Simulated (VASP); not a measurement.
# In4P (Pm-3m) in VASP: notebook

The runs below take In4P through single point, relaxation of cell and atoms, with PBE.

Program: VASP 6.6.1. These are calculated values, not measurements. Logs are shortened: lines on timing, memory, paths and dates and some standing lists are left out, and cuts for length are marked.

### 1 The cell of the first run

The structure is cubic, space group Pm-3m (No. 221). Conventional cell: a = 5.280 Å, b = 5.280 Å, c = 5.280 Å, α = 90.00°, β = 90.00°, γ = 90.00°. In (site symmetry 4/mmm) has 2 P at 2.64 Å within 3.5 Å. Within 4.9 Å of In (site symmetry m-3m) lie 12 In at 3.73 Å and 8 P at 4.57 Å. Within 3.5 Å of P (site symmetry m-3m) lie 6 In at 2.64 Å.

The cell was generated, and may not be a known phase.

### 2 Single point, PBE

INCAR

```
SYSTEM = In4P
PREC = Accurate
ENCUT = 520
EDIFF = 1E-6
ISMEAR = 0
SIGMA = 0.1
LREAL = .False.
LASPH = .True.
NELM = 80
ALGO = Normal
ISIF = 2
LWAVE = .False.
LCHARG = .True.
GGA = PE
LELF = .True.
LVHAR = .True.
NBANDS = 36
```

KPOINTS

```
Automatic mesh
0
Gamma
  8 8 8
  0 0 0
```

POSCAR

```
In4P
1.0
    5.2802183823      0.0000000000      0.0000000000
    0.0000000000      5.2802183823      0.0000000000
    0.0000000000      0.0000000000      5.2802183823
In P
4 1
Direct
    0.5000000000      0.0000000000      0.0000000000
    0.0000000000      0.5000000000      0.0000000000
    0.0000000000      0.0000000000      0.5000000000
    0.5000000000      0.5000000000      0.5000000000
    0.0000000000      0.0000000000      0.0000000000
```

Potentials or basis: VASP PAW PBE potentials, release 64 (In_d, P).

Command:

```sh
$ cat potpaw_PBE.64/In_d/POTCAR potpaw_PBE.64/P/POTCAR > POTCAR
$ mpirun -np 1 vasp_std > vasp.out
```

OUTCAR:

```text
SYSTEM = In4P
   PREC = Accurate
   ENCUT = 520
   EDIFF = 1E-6
   ISMEAR = 0
   LREAL = .False.
   LASPH = .True.
   NELM = 80
   ISIF = 2
   GGA = PE

 ion  position               nearest neighbor table
   1  0.500  0.000  0.000-   5 2.64   5 2.64   4 3.73   2 3.73   3 3.73   4 3.73   2 3.73   4 3.73
                             4 3.73   2 3.73   3 3.73   3 3.73   3 3.73   2 3.73
   2  0.000  0.500  0.000-   5 2.64   5 2.64   4 3.73   1 3.73   3 3.73   4 3.73   1 3.73   3 3.73
                             3 3.73   3 3.73   1 3.73   4 3.73   4 3.73   1 3.73
   3  0.000  0.000  0.500-   5 2.64   5 2.64   4 3.73   1 3.73   1 3.73   2 3.73   2 3.73   2 3.73
                             4 3.73   2 3.73   1 3.73   4 3.73   1 3.73   4 3.73
   4  0.500  0.500  0.500-   1 3.73   2 3.73   3 3.73   1 3.73   2 3.73   1 3.73   3 3.73   1 3.73
                             2 3.73   3 3.73   2 3.73   3 3.73
   5  0.000  0.000  0.000-   1 2.64   2 2.64   3 2.64   3 2.64   2 2.64   1 2.64

  LATTYP: Found a simple cubic cell.
 ALAT       =     5.2802183823

  Lattice vectors:

 A1 = (   5.2802183823,   0.0000000000,   0.0000000000)
 A2 = (   0.0000000000,   5.2802183823,   0.0000000000)
 A3 = (   0.0000000000,   0.0000000000,   5.2802183823)

Analysis of symmetry for initial positions (statically):
=====================================================================
 Subroutine PRICEL returns:
 Original cell was already a primitive cell.

 Routine SETGRP: Setting up the symmetry group for a
 simple cubic supercell.

 Subroutine GETGRP returns: Found 48 space group operations
 (whereof 48 operations were pure point group operations)
 out of a pool of 48 trial point group operations.

The static configuration has the point symmetry O_h .

Analysis of symmetry for dynamics (positions and initial velocities):
=====================================================================
 Subroutine PRICEL returns:
 Original cell was already a primitive cell.

 Routine SETGRP: Setting up the symmetry group for a
 simple cubic supercell.

 Subroutine GETGRP returns: Found 48 space group operations
 (whereof 48 operations were pure point group operations)
 out of a pool of 48 trial point group operations.

The dynamic configuration has the point symmetry O_h .

 Subroutine INISYM returns: Found 48 space group operations
 (whereof 48 operations are pure point group operations),
 and found     1 'primitive' translations

----------------------------------------------------------------------------------------

                                     Primitive cell

  volume of cell :     147.2162

  direct lattice vectors                    reciprocal lattice vectors
     5.280218382  0.000000000  0.000000000     0.189386106  0.000000000  0.000000000
     0.000000000  5.280218382  0.000000000     0.000000000  0.189386106  0.000000000
     0.000000000  0.000000000  5.280218382     0.000000000  0.000000000  0.189386106

  length of vectors
     5.280218382  5.280218382  5.280218382     0.189386106  0.189386106  0.189386106

  position of ions in fractional coordinates (direct lattice)
     0.500000000  0.000000000  0.000000000
     0.000000000  0.500000000  0.000000000
     0.000000000  0.000000000  0.500000000
     0.500000000  0.500000000  0.500000000
     0.000000000  0.000000000  0.000000000

  ion indices of the primitive-cell ions
   primitive index   ion index
                 1           1
                 2           2
                 3           3
                 4           4
                 5           5

----------------------------------------------------------------------------------------

 KPOINTS: Automatic mesh

Automatic generation of k-mesh.
 Grid dimensions read from file:
 generate k-points for:    8    8    8

 Generating k-lattice:

  Cartesian coordinates                     Fractional coordinates (reciprocal lattice)
     0.023673263  0.000000000  0.000000000     0.125000000  0.000000000  0.000000000
     0.000000000  0.023673263  0.000000000     0.000000000  0.125000000  0.000000000
     0.000000000  0.000000000  0.023673263     0.000000000  0.000000000  0.125000000

  Length of vectors
     0.023673263  0.023673263  0.023673263

  Shift w.r.t. Gamma in fractional coordinates (k-lattice)
     0.000000000  0.000000000  0.000000000

 Subroutine IBZKPT returns following result:
 ===========================================

 Found     35 irreducible k-points:

 Following reciprocal coordinates:
            Coordinates               Weight
  0.000000  0.000000  0.000000      1.000000
  0.125000  0.000000  0.000000      6.000000
  0.250000  0.000000  0.000000      6.000000
  0.375000  0.000000  0.000000      6.000000
  0.500000  0.000000  0.000000      3.000000
  0.125000  0.125000  0.000000     12.000000
[... 16 lines left out ...]
  0.375000  0.375000  0.125000     24.000000
  0.500000  0.375000  0.125000     24.000000
 [... further k-points ...]
   k-points           NKPTS =     35   k-points in BZ     NKDIM =     35   number of bands    NBANDS=     36
   number of dos      NEDOS =    301   number of ions     NIONS =      5
   total plane-waves  NPLWV =  64000
   dimension x,y,z NGX =    40 NGY =   40 NGZ =   40
   dimension x,y,z NGXF=    80 NGYF=   80 NGZF=   80
   ions per type =               4   1
   NGX,Y,Z   is equivalent  to a cutoff of  12.59, 12.59, 12.59 a.u.
   NGXF,Y,Z  is equivalent  to a cutoff of  25.19, 25.19, 25.19 a.u.
 SYSTEM =  In4P
   PREC   = accura    normal or accurate (medium, high low for compatibility)
   ISTART =      0    job   : 0-new  1-cont  2-samecut
   ICHARG =      2    charge: 1-file 2-atom 10-const
   ISPIN  =      1    spin polarized calculation?
   LNONCOLLINEAR =      F non collinear calculations
   LSORBIT =      F    spin-orbit coupling
   LASPH  =      T    aspherical Exc in radial PAW
   ENCUT  =  520.0 eV  38.22 Ry    6.18 a.u.   9.82  9.82  9.82*2*pi/ulx,y,z
   NELM   =     80;   NELMIN=  2; NELMDL= -5     # of ELM steps
   EDIFF  = 0.1E-05   stopping-criterion for ELM
   LREAL  =      F    real-space projection
   EDIFFG = 0.1E-04   stopping-criterion for IOM
   NSW    =      0    number of steps for IOM
   IBRION =     -1    ionic relax: 0-MD 1-quasi-New 2-CG
   NFREE  =      0    steps in history (QN), initial steepest desc. (CG)
   ISIF   =      2    stress and relaxation
   ISYM   =      2    0-nonsym 1-usesym 2-fastsym
   POTIM  = 0.5000    time-step for ionic-motion
   TEBEG  =    0.0;   TEEND  =   0.0 temperature during run
   PSTRESS=    0.0 pullay stress
   NELECT =      57.0000    total number of electrons
   NUPDOWN=      -1.0000    fix difference up-down
   EMIN   =  10.00;   EMAX   =-10.00  energy-range for DOS
   EFERMI =   0.00;   METHOD = LEGACY
   ISMEAR =     0;   SIGMA  =   0.10  broadening in eV -4-tet -1-fermi 0-gaus
   EFERMI_NEDOS =   21; number of points for ismear=-14 and -15
   IALGO  =     38    algorithm
   IMIX   =      4    mixing-type and parameters
     AMIX     =   0.40;   BMIX     =  1.00
     AMIX_MAG =   1.60;   BMIX_MAG =  1.00
  volume/ion in A,a.u.               =      29.44       198.69
  Fermi-wavevector in a.u.,A,eV,Ry     =   1.193204  2.254828 19.371089  1.423735
  Thomas-Fermi vector in A             =   2.329224
   LORBIT       =      0    0 simple, 1 ext, 2 COOP (PROOUT), +10 PAW based schemes
   GGA     = PE    functional components
   LHFCALC =     F    Hartree Fock is set to
   AEXX    =    0.0000 exact exchange contribution
   IVDW    =     0    specifies the selected vdW correction
   LEPSILON=     F    determine dielectric tensor
   LRPA    =     F    only Hartree local field effects (RPA)
 non-spin polarized calculation
 Gauss-broadening in eV      SIGMA  =   0.10
  energy-cutoff  :      520.00
  volume of cell :      147.22
 maximum number of plane-waves:      3984
 NGX is ok and might be reduce to    40

 number of electron      57.0000067 magnetization

 Free energy of the ion-electron system (eV)
  ---------------------------------------------------
  ext. energy  EPLUGINS =         0.00000000
  ---------------------------------------------------
  free energy    TOTEN  =       -14.28662651 eV

  energy without entropy =      -14.27601025  energy(sigma->0) =      -14.28131838

 E-fermi :   5.6820     XC(G=0):  -9.3344

 val. band max:        5.6816454406   @ k =   0.5000   0.2500   0.2500
 cond. band min:       5.6983829060   @ k =   0.3750   0.1250   0.0000
 fundamental gap:      0.0167374654
 Fermi energy:         5.6820150756

 k-point     1 :       0.0000    0.0000    0.0000
  band No.  band energies     occupation
      1      -9.5862      2.00000
      2      -9.0964      2.00000
      3      -9.0964      2.00000
      4      -9.0964      2.00000
      5      -9.0408      2.00000
      6      -9.0408      2.00000
[... 28 lines left out ...]
     35      10.6955      0.00000
     36      10.6955      0.00000

 k-point     2 :       0.1250    0.0000    0.0000
  band No.  band energies     occupation
      1      -9.5648      2.00000
      2      -9.0940      2.00000
      3      -9.0888      2.00000
      4      -9.0888      2.00000
      5      -9.0392      2.00000
      6      -9.0364      2.00000
[... 28 lines left out ...]
     35      10.7448      0.00000
     36      11.2519      0.00000

 k-point     3 :       0.2500    0.0000    0.0000
  band No.  band energies     occupation
      1      -9.5087      2.00000
      2      -9.0876      2.00000
      3      -9.0670      2.00000
      4      -9.0670      2.00000
      5      -9.0472      2.00000
      6      -9.0287      2.00000
[... 28 lines left out ...]
     35      10.8168      0.00000
     36      10.8818      0.00000
[... 742 lines left out ...]
 k-point    23 :       0.3750    0.3750    0.1250
  band No.  band energies     occupation
      1      -9.2852      2.00000
      2      -9.1073      2.00000
      3      -9.0883      2.00000
      4      -9.0359      2.00000
      5      -9.0255      2.00000
      6      -9.0250      2.00000
[... 28 lines left out ...]
     35      10.0620      0.00000
     36      10.6068      0.00000

 k-point    24 :       0.5000    0.3750    0.1250
  band No.  band energies     occupation
      1      -9.2495      2.00000
      2      -9.1237      2.00000
      3      -9.0974      2.00000
      4      -9.0297      2.00000
      5      -9.0245      2.00000
      6      -9.0188      2.00000
[... 28 lines left out ...]
     35       9.1070      0.00000
     36      10.5301      0.00000

 [... further k-points ...]

------------------------ aborting loop because EDIFF is reached ----------------------------------------

  FORCE on cell =-STRESS in cart. coord.  units (eV):
  Direction    XX          YY          ZZ          XY          YZ          ZX
  --------------------------------------------------------------------------------------
  -------------------------------------------------------------------------------------
  Total       -0.0037688     -0.0037688     -0.0037688      0.0000000      0.0000000      0.0000000
  in kB       -0.0410164     -0.0410164     -0.0410164      0.0000000      0.0000000      0.0000000
  external PRESSURE =      -0.0410164 kB  Pullay stress =       0.0000000 kB

 VOLUME and BASIS-vectors are now :
 -----------------------------------------------------------------------------
  energy-cutoff  :      520.00
  volume of cell :      147.22
      direct lattice vectors                 reciprocal lattice vectors
     5.280218382  0.000000000  0.000000000     0.189386106  0.000000000  0.000000000
     0.000000000  5.280218382  0.000000000     0.000000000  0.189386106  0.000000000
     0.000000000  0.000000000  5.280218382     0.000000000  0.000000000  0.189386106

 POSITION                                       TOTAL-FORCE (eV/Angst)
 -----------------------------------------------------------------------------------
      2.64011      0.00000      0.00000         0.000000      0.000000      0.000000
      0.00000      2.64011      0.00000         0.000000      0.000000      0.000000
      0.00000      0.00000      2.64011         0.000000      0.000000      0.000000
      2.64011      2.64011      2.64011         0.000000      0.000000      0.000000
      0.00000      0.00000      0.00000         0.000000      0.000000      0.000000
 -----------------------------------------------------------------------------------
    total drift:                               -0.000000      0.000000     -0.000000

  FREE ENERGIE OF THE ION-ELECTRON SYSTEM (eV)
  ---------------------------------------------------
  free  energy   TOTEN  =       -14.2866265061 eV

  energy  without entropy=      -14.2760102527  energy(sigma->0) =      -14.28131838
```

It took 80 s on 1 thread of Intel Xeon 6975P-C (Granite Rapids), shared host; peak memory 0.31 GiB.

What came out:

```yaml
Free_energy: -14.2866 eV
Pressure: 0.0 GPa
Band_gap_on_the_k_mesh: zero (an odd number of electrons rules out a gap without spin polarisation)
```

Caveat: spin-orbit coupling is left out, which moves the levels of the heavy elements.

(Part 1 of 2 ends here.)

The gap in the log of VASP goes by the Fermi energy; the results here count the filled bands.